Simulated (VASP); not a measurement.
# HgSbH4 (P4/mmm) in VASP: notebook

HgSbH4 is run at these levels: PBE; tasks: single point, relaxation of cell and atoms.

Program: VASP 6.6.1. These are calculated values, not measurements. Logs are shortened: lines on timing, memory, paths and dates and some standing lists are left out, and cuts for length are marked.

### Step 1. The cell of the first run

Symmetry: P4/mmm, No. 123, tetragonal system. Conventional cell: a = 6.620 Å, b = 6.620 Å, c = 2.579 Å, α = 90.00°, β = 90.00°, γ = 90.00°. Hg (site symmetry 4/mmm) has 2 Hg at 2.58 Å and 4 H at 3.31 Å within 3.4 Å. Sb (site symmetry 4/mmm) has 2 Sb at 2.58 Å and 4 H at 3.31 Å within 3.4 Å. H (site symmetry mmm) has 2 H at 1.29 Å within 1.7 Å. Within 1.7 Å of H (site symmetry mmm) lie 2 H at 1.29 Å.

The cell was generated, and may not be a known phase.

### Step 2. Single point, PBE

File INCAR:

```
SYSTEM = HgSbH4
ALGO = Normal ; EDIFF = 1E-7
ENCUT = 520 ; GGA = PE
ISIF = 2 ; ISMEAR = 0
LASPH = .True. ; LCHARG = .True.
LELF = .True. ; LREAL = .False.
LVHAR = .True. ; LWAVE = .False.
NBANDS = 20 ; NELM = 100
PREC = Accurate ; SIGMA = 0.1
```

File KPOINTS:

```
k-points
0
Gamma
  8 8 14
  0 0 0
```

File POSCAR:

```
HgSbH4
1.0
    6.6197299319      0.0000000000      0.0000000000
    0.0000000000      6.6197299319      0.0000000000
    0.0000000000      0.0000000000      2.5786445640
Hg Sb H
1 1 4
Direct
    0.5000000000      0.5000000000      0.5000000000
    0.0000000000      0.0000000000      0.5000000000
    0.0000000000      0.5000000000      0.0000000000
    0.5000000000      0.0000000000      0.0000000000
    0.0000000000      0.5000000000      0.5000000000
    0.5000000000      0.0000000000      0.5000000000
```

Potentials or basis: VASP PAW PBE potentials, release 64 (Hg, Sb, H).

Run with:

```sh
> cat potpaw_PBE.64/Hg/POTCAR potpaw_PBE.64/Sb/POTCAR potpaw_PBE.64/H/POTCAR > POTCAR
> mpirun -np 1 vasp_std > vasp.out
```

OUTCAR:

```text
SYSTEM = HgSbH4
   EDIFF = 1E-7
   ENCUT = 520
   GGA = PE
   ISIF = 2
   ISMEAR = 0
   LASPH = .True.
   LREAL = .False.
   NELM = 100
   PREC = Accurate

 ion  position               nearest neighbor table
   1  0.500  0.500  0.500-
   2  0.000  0.000  0.500-
   3  0.000  0.500  0.000-
   4  0.500  0.000  0.000-
   5  0.000  0.500  0.500-
   6  0.500  0.000  0.500-

  LATTYP: Found a simple tetragonal cell.
 ALAT       =     6.6197299319
 C/A-ratio  =     0.3895392396

  Lattice vectors:

 A1 = (   6.6197299319,   0.0000000000,   0.0000000000)
 A2 = (   0.0000000000,   6.6197299319,   0.0000000000)
 A3 = (   0.0000000000,   0.0000000000,   2.5786445640)

Analysis of symmetry for initial positions (statically):
=====================================================================
 Subroutine PRICEL returns:
 Original cell was already a primitive cell.

 Routine SETGRP: Setting up the symmetry group for a
 simple tetragonal supercell.

 Subroutine GETGRP returns: Found 16 space group operations
 (whereof 16 operations were pure point group operations)
 out of a pool of 16 trial point group operations.

The static configuration has the point symmetry D_4h.

Analysis of symmetry for dynamics (positions and initial velocities):
=====================================================================
 Subroutine PRICEL returns:
 Original cell was already a primitive cell.

 Routine SETGRP: Setting up the symmetry group for a
 simple tetragonal supercell.

 Subroutine GETGRP returns: Found 16 space group operations
 (whereof 16 operations were pure point group operations)
 out of a pool of 16 trial point group operations.

The dynamic configuration has the point symmetry D_4h.

 Subroutine INISYM returns: Found 16 space group operations
 (whereof 16 operations are pure point group operations),
 and found     1 'primitive' translations

----------------------------------------------------------------------------------------

                                     Primitive cell

  volume of cell :     112.9983

[... 93 lines left out ...]
   LASPH  =      T    aspherical Exc in radial PAW
   ENCUT  =  520.0 eV  38.22 Ry    6.18 a.u.  12.31 12.31  4.79*2*pi/ulx,y,z
   NELM   =    100;   NELMIN=  2; NELMDL= -5     # of ELM steps
   EDIFF  = 0.1E-06   stopping-criterion for ELM
   LREAL  =      F    real-space projection
   EDIFFG = 0.1E-05   stopping-criterion for IOM
   NSW    =      0    number of steps for IOM
   IBRION =     -1    ionic relax: 0-MD 1-quasi-New 2-CG
   NFREE  =      0    steps in history (QN), initial steepest desc. (CG)
   ISIF   =      2    stress and relaxation
   ISYM   =      2    0-nonsym 1-usesym 2-fastsym
   POTIM  = 0.5000    time-step for ionic-motion
   TEBEG  =    0.0;   TEEND  =   0.0 temperature during run
   PSTRESS=    0.0 pullay stress
   NELECT =      21.0000    total number of electrons
   NUPDOWN=      -1.0000    fix difference up-down
   EMIN   =  10.00;   EMAX   =-10.00  energy-range for DOS
   EFERMI =   0.00;   METHOD = LEGACY
   ISMEAR =     0;   SIGMA  =   0.10  broadening in eV -4-tet -1-fermi 0-gaus
   EFERMI_NEDOS =   21; number of points for ismear=-14 and -15
   IALGO  =     38    algorithm
   IMIX   =      4    mixing-type and parameters
     AMIX     =   0.40;   BMIX     =  1.00
     AMIX_MAG =   1.60;   BMIX_MAG =  1.00
  volume/ion in A,a.u.               =      18.83       127.09
  Fermi-wavevector in a.u.,A,eV,Ry     =   0.934237  1.765453 11.875159  0.872800
  Thomas-Fermi vector in A             =   2.061021
   LORBIT       =      0    0 simple, 1 ext, 2 COOP (PROOUT), +10 PAW based schemes
   GGA     = PE    functional components
   LHFCALC =     F    Hartree Fock is set to
   AEXX    =    0.0000 exact exchange contribution
   IVDW    =     0    specifies the selected vdW correction
   LEPSILON=     F    determine dielectric tensor
   LRPA    =     F    only Hartree local field effects (RPA)
 non-spin polarized calculation
 Gauss-broadening in eV      SIGMA  =   0.10
  energy-cutoff  :      520.00
  volume of cell :      113.00
 maximum number of plane-waves:      3082
 NGX is ok and might be reduce to    50

 number of electron      21.0000002 magnetization

 Free energy of the ion-electron system (eV)
  ---------------------------------------------------
  ext. energy  EPLUGINS =         0.00000000
  ---------------------------------------------------
  free energy    TOTEN  =       -13.61494503 eV

  energy without entropy =      -13.60849670  energy(sigma->0) =      -13.61172086

 E-fermi :   0.5558     XC(G=0):  -7.6936

 val. band max:        0.5328210980   @ k =   0.3750   0.0000   0.4286
 cond. band min:       0.5761852215   @ k =   0.2500   0.1250   0.4286
 fundamental gap:      0.0433641235
 Fermi energy:         0.5557626033

 k-point     1 :       0.0000    0.0000    0.0000
  band No.  band energies     occupation
      1     -10.4387      2.00000
      2      -8.7859      2.00000
      3      -6.3774      2.00000
      4      -6.1347      2.00000
      5      -6.0571      2.00000
      6      -5.4905      2.00000
[... 541 lines left out ...]
     19      10.1723      0.00000
     20      10.5324      0.00000

 [... further k-points ...]

------------------------ aborting loop because EDIFF is reached ----------------------------------------

  FORCE on cell =-STRESS in cart. coord.  units (eV):
  Direction    XX          YY          ZZ          XY          YZ          ZX
  --------------------------------------------------------------------------------------
  -------------------------------------------------------------------------------------
  Total       -0.0523908     -0.0523908      0.3585442      0.0000000      0.0000000      0.0000000
  in kB       -0.7428368     -0.7428368      5.0837151      0.0000000      0.0000000      0.0000000
  external PRESSURE =       1.1993472 kB  Pullay stress =       0.0000000 kB

 VOLUME and BASIS-vectors are now :
 -----------------------------------------------------------------------------
  energy-cutoff  :      520.00
  volume of cell :      113.00
      direct lattice vectors                 reciprocal lattice vectors
     6.619729932  0.000000000  0.000000000     0.151063565  0.000000000  0.000000000
     0.000000000  6.619729932  0.000000000     0.000000000  0.151063565  0.000000000
     0.000000000  0.000000000  2.578644564     0.000000000  0.000000000  0.387800635

 POSITION                                       TOTAL-FORCE (eV/Angst)
 -----------------------------------------------------------------------------------
      3.30986      3.30986      1.28932         0.000000      0.000000      0.000000
      0.00000      0.00000      1.28932         0.000000      0.000000      0.000000
      0.00000      3.30986      0.00000         0.000000      0.000000      0.000000
      3.30986      0.00000      0.00000         0.000000      0.000000      0.000000
      0.00000      3.30986      1.28932         0.000000      0.000000      0.000000
      3.30986      0.00000      1.28932         0.000000      0.000000      0.000000
 -----------------------------------------------------------------------------------
    total drift:                                0.000000      0.000000     -0.000000

  FREE ENERGIE OF THE ION-ELECTRON SYSTEM (eV)
  ---------------------------------------------------
  free  energy   TOTEN  =       -13.6149450285 eV

  energy  without entropy=      -13.6084966959  energy(sigma->0) =      -13.61172086
```

Wall time 99 s (1 thread of Intel Xeon 6975P-C (Granite Rapids), shared host); peak memory 0.42 GiB.

Results:

* Free energy: -13.6149 eV
* Pressure: 0.1 GPa
* Band gap on the k mesh: zero (an odd number of electrons rules out a gap without spin polarisation)

Stress tensor (GPa, compression positive):
```
-0.07  0.00  0.00
 0.00 -0.07  0.00
 0.00  0.00  0.51
```

Caveat: spin-orbit coupling is left out, which moves the levels of the heavy elements; an odd number of electrons without spin polarisation forces a metal; a magnetic or distorted state may lie lower.

### Step 3. Relaxation of cell and atoms, PBE

This run uses another cell than the first one, of 13.37 Å³/atom.

File INCAR:

```
PREC = Accurate
ENCUT = 600
EDIFF = 1E-7
ISMEAR = 0
SIGMA = 0.1
LREAL = F
LASPH = T
NELM = 100
ALGO = Normal
ISIF = 3
LWAVE = F
LCHARG = F
GGA = PE
IBRION = 2
NSW = 100
EDIFFG = -0.01
```

File KPOINTS:

```
regular mesh
0
Gamma
  8 8 14
```

Edit POSCAR of step 2 so:

```diff
@@ -2,5 +2,5 @@
 1.0
-    6.6197299319      0.0000000000      0.0000000000
-    0.0000000000      6.6197299319      0.0000000000
-    0.0000000000      0.0000000000      2.5786445640
+    5.4637410016      0.0000000000      0.0000000000
+    0.0000000000      5.4637410016      0.0000000000
+    0.0000000000      0.0000000000      2.6874796624
 Hg Sb H
```

Potentials or basis: VASP PAW PBE potentials, release 64 (Hg, Sb, H).

Run with:

```sh
> cat potpaw_PBE.64/Hg/POTCAR potpaw_PBE.64/Sb/POTCAR potpaw_PBE.64/H/POTCAR > POTCAR
> mpirun -np 1 vasp_std > vasp.out
```

OUTCAR:

```text
PREC = Accurate
   ENCUT = 600
   EDIFF = 1E-7
   ISMEAR = 0
   LREAL = F
   LASPH = T
   NELM = 100
   ISIF = 3
   GGA = PE
   IBRION = 2
   NSW = 100
   EDIFFG = -0.01

 ion  position               nearest neighbor table
   1  0.500  0.500  0.500-
   2  0.000  0.000  0.500-
   3  0.000  0.500  0.000-
   4  0.500  0.000  0.000-
   5  0.000  0.500  0.500-
   6  0.500  0.000  0.500-

  LATTYP: Found a simple tetragonal cell.
 ALAT       =     5.4637410016
 C/A-ratio  =     0.4918753765

  Lattice vectors:

 A1 = (   5.4637410016,   0.0000000000,   0.0000000000)
 A2 = (   0.0000000000,   5.4637410016,   0.0000000000)
 A3 = (   0.0000000000,   0.0000000000,   2.6874796624)

Analysis of symmetry for initial positions (statically):
[... 717 lines left out ...]

[... ionic steps 4 to 12 ...]

--------------------------------------- Ionic step       13  -------------------------------------------

 number of electron      20.9999992 magnetization

------------------------ aborting loop because EDIFF is reached ----------------------------------------
[... 75 lines left out ...]
--------------------------------------- Ionic step       15  -------------------------------------------

 number of electron      20.9999993 magnetization

 Free energy of the ion-electron system (eV)
  ---------------------------------------------------
  ext. energy  EPLUGINS =         0.00000000
  ---------------------------------------------------
  free energy    TOTEN  =       -13.59626702 eV

  energy without entropy =      -13.59015473  energy(sigma->0) =      -13.59321088

 E-fermi :   0.7216     XC(G=0):  -7.8206

 val. band max:        0.7030206973   @ k =   0.3750   0.0000   0.4286
 cond. band min:       0.7506860203   @ k =   0.2500   0.1250   0.4286
 fundamental gap:      0.0476653229
 Fermi energy:         0.7215973937

 k-point     1 :       0.0000    0.0000    0.0000
  band No.  band energies     occupation
      1     -10.2902      2.00000
      2      -8.6033      2.00000
      3      -6.2712      2.00000
      4      -6.0433      2.00000
      5      -5.8938      2.00000
      6      -5.3268      2.00000
      7      -4.7835      2.00000
      8      -4.7835      2.00000
      9      -3.4563      2.00000
     10      -1.6005      2.00000
     11      -1.6005      2.00000
     12       2.3647      0.00000
     13       2.3647      0.00000
     14       6.1895      0.00000
[... 424 lines left out ...]
  FREE ENERGIE OF THE ION-ELECTRON SYSTEM (eV)
  ---------------------------------------------------
  free  energy   TOTEN  =       -13.5962670201 eV

  energy  without entropy=      -13.5901547314  energy(sigma->0) =      -13.59321088

 reached required accuracy - stopping structural energy minimisation
```

It took 10 min on 1 thread of Intel Xeon 6975P-C (Granite Rapids), shared host; peak memory 0.38 GiB.

What came out:

```
Free energy                           : -13.5963 eV
Relaxed volume                        : 18.34 Å³/atom
Relaxed cell                          : a = 6.527 Å, b = 6.527 Å, c = 2.583 Å, α = 90.00°, β = 90.00°, γ = 90.00°
Space group after relaxing (to 0.1 Å) : P4/mmm (No. 123)
Energy gained by relaxing             : 45.1 meV/atom
Ionic steps                           : 15
Pressure after relaxing               : 0.0 GPa
Band gap on the k mesh                : zero (an odd number of electrons rules out a gap without spin polarisation)
```

Step by step:
```
step  energy change (eV)  largest force (eV/Å)  pressure (GPa)  volume (Å³)
   1              0.0000                0.0000           -0.77        80.23
   2             -0.0752                0.0000            2.19        79.45
   3             -0.0753                0.0000            2.34        79.41
   4             -0.1059                0.0000            1.84        81.49
   5             -0.1686                0.0000            0.72        87.87
   6             -0.2452                0.0000           -0.31       101.36
   7             -0.2159                0.0000           -0.84       131.20
   8             -0.2652                0.0000           -0.69       113.78
   9             -0.1271                0.0000            3.17       116.57
  10             -0.2681                0.0000           -0.27       114.15
  11             -0.2681                0.0000           -0.25       114.16
  12             -0.2700                0.0000           -0.07       112.23
  13             -0.2706                0.0000            0.11       110.52
  14             -0.2706                0.0000           -0.11       109.51
  15             -0.2709                0.0000            0.00       110.04
```

Final structure:
```xyz
6
Lattice="6.5272 0.0000 0.0000 0.0000 6.5272 0.0000 0.0000 0.0000 2.5828" Properties=species:S:1:pos:R:3 pbc="T T T"
Hg    3.2636    3.2636    1.2914
Sb    0.0000    6.5272    1.2914
H     0.0000    3.2636    0.0000
H     3.2636    0.0000    0.0000
H     0.0000    3.2636    1.2914
H     3.2636    0.0000    1.2914
```

Levels at points of the mesh, in eV from the Fermi level:
| k point | band 7 | band 8 | band 9 | band 10 | band 11 | band 12 | band 13 | band 14 |
| --- | --- | --- | --- | --- | --- | --- | --- | --- |
| (0.00, 0.00, 0.00) | -5.51 | -5.51 | -4.18 | -2.32 | -2.32 | 1.64 | 1.64 | 5.47 |
| (0.50, 0.00, 0.00) | -5.51 | -5.51 | -4.50 | -2.21 | -1.48 | 1.11 | 2.29 | 5.54 |
| (0.50, 0.50, 0.00) | -5.51 | -5.51 | -4.93 | -1.52 | -1.52 | 2.67 | 2.67 | 4.39 |
| (0.00, 0.00, 0.50) | -4.66 | -1.15 | -1.01 | -1.00 | -0.98 | 1.99 | 2.20 | 2.82 |
| (0.50, 0.00, 0.50) | -4.62 | -1.33 | -1.22 | -1.05 | -0.97 | 1.75 | 2.28 | 2.49 |
| (0.50, 0.50, 0.50) | -4.59 | -1.39 | -1.39 | -1.09 | -1.09 | 1.49 | 2.27 | 2.98 |

Caveat: the volume moved by over 15 % at a fixed basis, so the end points are rough; spin-orbit coupling is left out, which moves the levels of the heavy elements; an odd number of electrons without spin polarisation forces a metal; a magnetic or distorted state may lie lower.

[end of part 1 of 2]

The gap in the log of VASP goes by the Fermi energy; the results here count the filled bands.